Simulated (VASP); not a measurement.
# Al in VASP: single point with PBE

Aim: the single point of Al with PBE.

Everything below comes from runs of VASP 6.6.1. Logs are shortened: lines on timing, memory, paths and dates and some standing lists are left out, and cuts for length are marked.

## (1) The cell of the first run

The cell holds a slab with vacuum, 4 atoms: a = 3.003 Å, b = 3.003 Å, c = 26.404 Å, α = 90.00°, β = 90.00°, γ = 90.00°.

## (2) Single point, PBE

INCAR reads:

```
PREC     = Accurate       # precision mode
ENCUT    = 400            # plane-wave cutoff, eV
EDIFF    = 1E-6           # SCF threshold, eV
ISMEAR   = 1              # smearing method
SIGMA    = 0.1            # smearing width, eV
LREAL    = False          # projectors in reciprocal space
LASPH    = True           # aspherical terms in the spheres
NELM     = 120            # most SCF steps
ALGO     = Normal         # electronic algorithm
ISIF     = 2              # what is computed and relaxed
LWAVE    = False          # write WAVECAR
LCHARG   = False          # write CHGCAR
LDIPOL   = True         
IDIPOL   = 3            
DIPOL    = 0.5 0.5 0.679
GGA      = PE             # functional
NBANDS   = 14             # bands
GGA_COMPAT= False        
NELMDL   = -8
```

KPOINTS reads:

```
Automatic mesh
0
Gamma
  12 12 1
```

POSCAR reads:

```
Al
1.0
    3.0028735421      0.0000000000      0.0000000000
    0.0000000000      3.0028735421      0.0000000000
    0.0000000000      0.0000000000     26.4044830568
Al
4
Direct
    0.5000000000      0.0000000000      0.5674374843
    0.0000000000      0.5000000000      0.6417788985
    0.5000000000      0.0000000000      0.7148325257
    0.0000000000      0.5000000000      0.7903344794
```

Potentials or basis: VASP PAW PBE potentials, release 64 (Al).

Run with:

```sh
> cat potpaw_PBE.64/Al/POTCAR > POTCAR
> mpirun -np 1 vasp_std > vasp.out
```

OUTCAR:

```text
PREC = Accurate
   ENCUT = 400
   EDIFF = 1E-6
   ISMEAR = 1
   LREAL = False
   LASPH = True
   NELM = 120
   ISIF = 2
   GGA = PE
   NELMDL = -8

 ion  position               nearest neighbor table
   1  0.500  0.000  0.567-   2 2.89   2 2.89   2 2.89   2 2.89
   2  0.000  0.500  0.642-   3 2.87   3 2.87   3 2.87   3 2.87   1 2.89   1 2.89   1 2.89   1 2.89

   3  0.500  0.000  0.715-   2 2.87   2 2.87   2 2.87   2 2.87   4 2.91   4 2.91   4 2.91   4 2.91

   4  0.000  0.500  0.790-   3 2.91   3 2.91   3 2.91   3 2.91

  LATTYP: Found a simple tetragonal cell.
 ALAT       =     3.0028735421
 C/A-ratio  =     8.7930719315

  Lattice vectors:

 A1 = (   3.0028735421,   0.0000000000,   0.0000000000)
 A2 = (   0.0000000000,   3.0028735421,   0.0000000000)
 A3 = (   0.0000000000,   0.0000000000,  26.4044830568)

Analysis of symmetry for initial positions (statically):
=====================================================================
 Subroutine PRICEL returns:
 Original cell was already a primitive cell.

 Routine SETGRP: Setting up the symmetry group for a
 simple tetragonal supercell.

 Subroutine GETGRP returns: Found  8 space group operations
 (whereof  4 operations were pure point group operations)
 out of a pool of 16 trial point group operations.

The static configuration has the point symmetry C_2v.
 The point group associated with its full space group is C_4v.

Analysis of symmetry for dynamics (positions and initial velocities):
=====================================================================
 Subroutine PRICEL returns:
 Original cell was already a primitive cell.

 Routine SETGRP: Setting up the symmetry group for a
 simple tetragonal supercell.

 Subroutine GETGRP returns: Found  8 space group operations
 (whereof  4 operations were pure point group operations)
 out of a pool of 16 trial point group operations.

The dynamic configuration has the point symmetry C_2v.
 The point group associated with its full space group is C_4v.

 Subroutine INISYM returns: Found  8 space group operations
 (whereof  4 operations are pure point group operations),
 and found     1 'primitive' translations

----------------------------------------------------------------------------------------

                                     Primitive cell

  volume of cell :     238.0958

  direct lattice vectors                    reciprocal lattice vectors
     3.002873542  0.000000000  0.000000000     0.333014356  0.000000000  0.000000000
     0.000000000  3.002873542  0.000000000     0.000000000  0.333014356  0.000000000
     0.000000000  0.000000000 26.404483057     0.000000000  0.000000000  0.037872357

  length of vectors
     3.002873542  3.002873542 26.404483057     0.333014356  0.333014356  0.037872357

  position of ions in fractional coordinates (direct lattice)
     0.500000000  0.000000000  0.567437484
     0.000000000  0.500000000  0.641778899
     0.500000000  0.000000000  0.714832526
     0.000000000  0.500000000  0.790334479

  ion indices of the primitive-cell ions
   primitive index   ion index
                 1           1
                 2           2
                 3           3
                 4           4

----------------------------------------------------------------------------------------

 KPOINTS: Automatic mesh

Automatic generation of k-mesh.
 Grid dimensions read from file:
 generate k-points for:   12   12    1

 Generating k-lattice:

  Cartesian coordinates                     Fractional coordinates (reciprocal lattice)
     0.027751196  0.000000000  0.000000000     0.083333333  0.000000000  0.000000000
     0.000000000  0.027751196  0.000000000     0.000000000  0.083333333  0.000000000
     0.000000000  0.000000000  0.037872357     0.000000000  0.000000000  1.000000000

  Length of vectors
     0.027751196  0.027751196  0.037872357

  Shift w.r.t. Gamma in fractional coordinates (k-lattice)
     0.000000000  0.000000000  0.000000000

 Subroutine IBZKPT returns following result:
 ===========================================

 Found     28 irreducible k-points:

 Following reciprocal coordinates:
            Coordinates               Weight
  0.000000  0.000000  0.000000      1.000000
  0.083333  0.000000  0.000000      4.000000
  0.166667  0.000000  0.000000      4.000000
  0.250000  0.000000  0.000000      4.000000
  0.333333  0.000000  0.000000      4.000000
  0.416667  0.000000  0.000000      4.000000
[... 16 lines left out ...]
  0.333333  0.333333  0.000000      4.000000
  0.416667  0.333333  0.000000      8.000000
 [... further k-points ...]
   k-points           NKPTS =     28   k-points in BZ     NKDIM =     28   number of bands    NBANDS=     14
   number of dos      NEDOS =    301   number of ions     NIONS =      4
   total plane-waves  NPLWV =  72000
   dimension x,y,z NGX =    20 NGY =   20 NGZ =  180
   dimension x,y,z NGXF=    40 NGYF=   40 NGZF=  360
   ions per type =               4
   NGX,Y,Z   is equivalent  to a cutoff of  11.07, 11.07, 11.33 a.u.
   NGXF,Y,Z  is equivalent  to a cutoff of  22.14, 22.14, 22.67 a.u.
 SYSTEM =  unknown system
   PREC   = accura    normal or accurate (medium, high low for compatibility)
   ISTART =      0    job   : 0-new  1-cont  2-samecut
   ICHARG =      2    charge: 1-file 2-atom 10-const
   ISPIN  =      1    spin polarized calculation?
   LNONCOLLINEAR =      F non collinear calculations
   LSORBIT =      F    spin-orbit coupling
   LASPH  =      T    aspherical Exc in radial PAW
   ENCUT  =  400.0 eV  29.40 Ry    5.42 a.u.   4.90  4.90 43.06*2*pi/ulx,y,z
   NELM   =    120;   NELMIN=  2; NELMDL= -8     # of ELM steps
   EDIFF  = 0.1E-05   stopping-criterion for ELM
   LREAL  =      F    real-space projection
   EDIFFG = 0.1E-04   stopping-criterion for IOM
   NSW    =      0    number of steps for IOM
   IBRION =     -1    ionic relax: 0-MD 1-quasi-New 2-CG
   NFREE  =      0    steps in history (QN), initial steepest desc. (CG)
   ISIF   =      2    stress and relaxation
   ISYM   =      2    0-nonsym 1-usesym 2-fastsym
   POTIM  = 0.5000    time-step for ionic-motion
   TEBEG  =    0.0;   TEEND  =   0.0 temperature during run
   PSTRESS=    0.0 pullay stress
   NELECT =      12.0000    total number of electrons
   NUPDOWN=      -1.0000    fix difference up-down
   EMIN   =  10.00;   EMAX   =-10.00  energy-range for DOS
   EFERMI =   0.00;   METHOD = LEGACY
   ISMEAR =     1;   SIGMA  =   0.10  broadening in eV -4-tet -1-fermi 0-gaus
   EFERMI_NEDOS =   21; number of points for ismear=-14 and -15
   IALGO  =     38    algorithm
   IMIX   =      4    mixing-type and parameters
     AMIX     =   0.40;   BMIX     =  1.00
     AMIX_MAG =   1.60;   BMIX_MAG =  1.00
  volume/ion in A,a.u.               =      59.52       401.69
  Fermi-wavevector in a.u.,A,eV,Ry     =   0.604716  1.142747  4.975395  0.365681
  Thomas-Fermi vector in A             =   1.658172
   LORBIT       =      0    0 simple, 1 ext, 2 COOP (PROOUT), +10 PAW based schemes
   GGA     = PE    functional components
   LHFCALC =     F    Hartree Fock is set to
   AEXX    =    0.0000 exact exchange contribution
   IVDW    =     0    specifies the selected vdW correction
   LEPSILON=     F    determine dielectric tensor
   LRPA    =     F    only Hartree local field effects (RPA)
 non-spin polarized calculation
 Methfessel and Paxton  Order N= 1 SIGMA  =   0.10
  energy-cutoff  :      400.00
  volume of cell :      238.10
 maximum number of plane-waves:      4362
 NGX is ok and might be reduce to    20

 dipolmoment           0.000000      0.000000      0.001227 electrons x Angstroem

 number of electron      12.0000001 magnetization

 dipolmoment           0.000000      0.000000     -0.000388 electrons x Angstroem

 Free energy of the ion-electron system (eV)
  ---------------------------------------------------
  ext. energy  EPLUGINS =         0.00000000
  ---------------------------------------------------
  free energy    TOTEN  =       -13.75020708 eV

  energy without entropy =      -13.74711155  energy(sigma->0) =      -13.74917523

 E-fermi :  -0.8500     XC(G=0):  -3.7423

 val. band max:       -0.8631675169   @ k =   0.4167   0.4167   0.0000
 cond. band min:      -0.8376242063   @ k =   0.5000   0.4167   0.0000
 fundamental gap:      0.0255433106
 Fermi energy:        -0.8500238868

 k-point     1 :       0.0000    0.0000    0.0000
  band No.  band energies     occupation
      1     -11.0725      2.00000
      2      -9.5821      2.00000
      3      -7.3838      2.00000
      4      -4.4900      2.00000
      5      -2.1818      2.00000
      6       1.2730      0.00000
      7       2.8828      0.00000
      8       3.5943      0.00000
      9       3.6394      0.00000
     10       3.9152      0.00000
     11       3.9152      0.00000
     12       4.2473      0.00000
     13       4.8139      0.00000
     14       4.9374      0.00000

 k-point     2 :       0.0833    0.0000    0.0000
  band No.  band energies     occupation
      1     -10.9589      2.00000
      2      -9.4694      2.00000
      3      -7.2725      2.00000
      4      -4.3801      2.00000
      5      -2.0775      2.00000
      6       1.3667      0.00000
      7       2.0199      0.00000
      8       2.9960      0.00000
      9       3.3977      0.00000
     10       3.7080      0.00000
     11       3.7554      0.00000
     12       4.0144      0.00000
     13       4.9198      0.00000
     14       5.0511      0.00000
[... 343 lines left out ...]
      1      -7.4778      2.00000
      2      -6.0183      2.00000
      3      -3.8684      2.00000
      4      -2.7035      2.00000
      5      -1.6426      2.00000
      6      -1.3053      2.00000
      7      -1.0632      2.01021
      8      -0.2342     -0.00000
      9       0.7559     -0.00000
     10       1.2010      0.00000
     11       2.0340      0.00000
     12       2.9988      0.00000
     13       3.5776      0.00000
     14       4.3160      0.00000

 k-point    24 :       0.4167    0.3333    0.0000
  band No.  band energies     occupation
      1      -6.4847      2.00000
      2      -5.0365      2.00000
      3      -3.9031      2.00000
      4      -2.9151      2.00000
      5      -2.4650      2.00000
      6      -1.0967      2.00268
      7      -0.5361     -0.00008
      8       0.0653     -0.00000
      9       0.3037     -0.00000
     10       1.4249      0.00000
     11       1.8649      0.00000
     12       2.4590      0.00000
     13       2.7592      0.00000
     14       2.8345      0.00000

 [... further k-points ...]

------------------------ aborting loop because EDIFF is reached ----------------------------------------

 vacuum level on the upper side and lower side of the slab       (xc-potential included)        -0.201        -0.194

  FORCE on cell =-STRESS in cart. coord.  units (eV):
  Direction    XX          YY          ZZ          XY          YZ          ZX
  --------------------------------------------------------------------------------------
  -------------------------------------------------------------------------------------
  Total       -3.9007521     -3.9007521      0.0322741      0.0000000      0.0000000      0.0000000
  in kB      -26.2486625    -26.2486625      0.2171765      0.0000000      0.0000000      0.0000000
  external PRESSURE =     -17.4267162 kB  Pullay stress =       0.0000000 kB

 VOLUME and BASIS-vectors are now :
 -----------------------------------------------------------------------------
  energy-cutoff  :      400.00
  volume of cell :      238.10
      direct lattice vectors                 reciprocal lattice vectors
     3.002873542  0.000000000  0.000000000     0.333014356  0.000000000  0.000000000
     0.000000000  3.002873542  0.000000000     0.000000000  0.333014356  0.000000000
     0.000000000  0.000000000 26.404483057     0.000000000  0.000000000  0.037872357

 POSITION                                       TOTAL-FORCE (eV/Angst)
 -----------------------------------------------------------------------------------
      1.50144      0.00000     14.98289         0.000000      0.000000     -0.038546
      0.00000      1.50144     16.94584         0.000000      0.000000      0.036612
      1.50144      0.00000     18.87478         0.000000      0.000000      0.020733
      0.00000      1.50144     20.86837         0.000000      0.000000     -0.018798
 -----------------------------------------------------------------------------------
    total drift:                               -0.000000      0.000000      0.000002

  FREE ENERGIE OF THE ION-ELECTRON SYSTEM (eV)
  ---------------------------------------------------
  free  energy   TOTEN  =       -13.7502070751 eV

  energy  without entropy=      -13.7471115459  energy(sigma->0) =      -13.74917523

 vacuum level on the upper side and lower side of the slab         3.342         3.349
```

Wall time 85 s (1 thread of Intel Xeon 8481C, shared host); peak memory 0.26 GiB.

Results:

- Free energy: -13.7502 eV
- Largest force: 0.039 eV/Å
- Band gap on the k mesh: zero (bands 6 and 7 overlap by 2.98 eV)

Forces in eV/Å, atoms in the order of the input:
```
Al   0.000  0.000 -0.039
Al   0.000  0.000  0.037
Al   0.000  0.000  0.021
Al   0.000  0.000 -0.019
```

Levels at points of the mesh, in eV from the Fermi level:
| k point | band 2 | band 3 | band 4 | band 5 | band 6 | band 7 | band 8 | band 9 | band 10 | band 11 |
| --- | --- | --- | --- | --- | --- | --- | --- | --- | --- | --- |
| (0.00, 0.00, 0.00) | -8.73 | -6.53 | -3.64 | -1.33 | 2.12 | 3.73 | 4.44 | 4.49 | 4.77 | 4.77 |
| (0.50, 0.00, 0.00) | -6.18 | -4.73 | -4.73 | -2.59 | -2.58 | 0.27 | 0.28 | 2.64 | 2.65 | 6.17 |
| (0.50, 0.50, 0.00) | -2.70 | -1.71 | -1.69 | -1.30 | -1.30 | -0.20 | -0.19 | 0.76 | 0.76 | 1.80 |

The gap in the log of VASP goes by the Fermi energy; the results here count the filled bands.